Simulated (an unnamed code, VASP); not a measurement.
# PbO: VASP beside the unnamed code

```
CELL_PARAMETERS angstrom
3.93291 0.00882 0.00000
0.00882 3.82997 0.00000
0.00000 0.00000 4.79832
ATOMIC_POSITIONS crystal
Pb 0.00000 0.50000 0.17320
Pb 0.50000 0.00000 0.82141
O 0.00000 0.00000 0.04060
O 0.50000 0.50000 0.96480
```

Alike in both runs: task single point; functional PBEsol; k mesh 8 × 8 × 6; occupations gaussian, width 0.02 eV; no spin polarisation.

|  | VASP | unnamed code |
| --- | --- | --- |
| version | VASP 6.6.1 | unnamed code |
| potentials or method | VASP PAW PBE potentials, release 64 (Pb_d, O) | scalar-relativistic, plane waves, PAW |
| plane-wave cutoff (eV) | 520 | 420 |
| valence electrons in the cell | 40 | 40 |

|  | VASP | unnamed code | unnamed code less VASP |
| --- | --- | --- | --- |
| gap on the k mesh at the Fermi level (eV) | 0.13 | 0.17 | +0.045 |
| least direct gap on the mesh (eV) | 1.10 | 1.14 | +0.039 |
| pressure (GPa) | 39.9 | 39.6 | -0.31 |
| traceless stress, the component that is largest in VASP (GPa) | 31.90 | 31.63 | -0.263 |
| rms of the force components (eV/Å) | 3.162 | 3.135 | -0.0271 |

VASP's potentials were made for PBE, not for PBEsol. Atom by atom the forces differ by 0.028 eV/Å (rms over components). Both programs put the cell under a high pressure, so it lies far from rest at this level. With one functional, cell and mesh, what is left measures potentials, basis and numerics.

Spin-orbit coupling is off throughout.
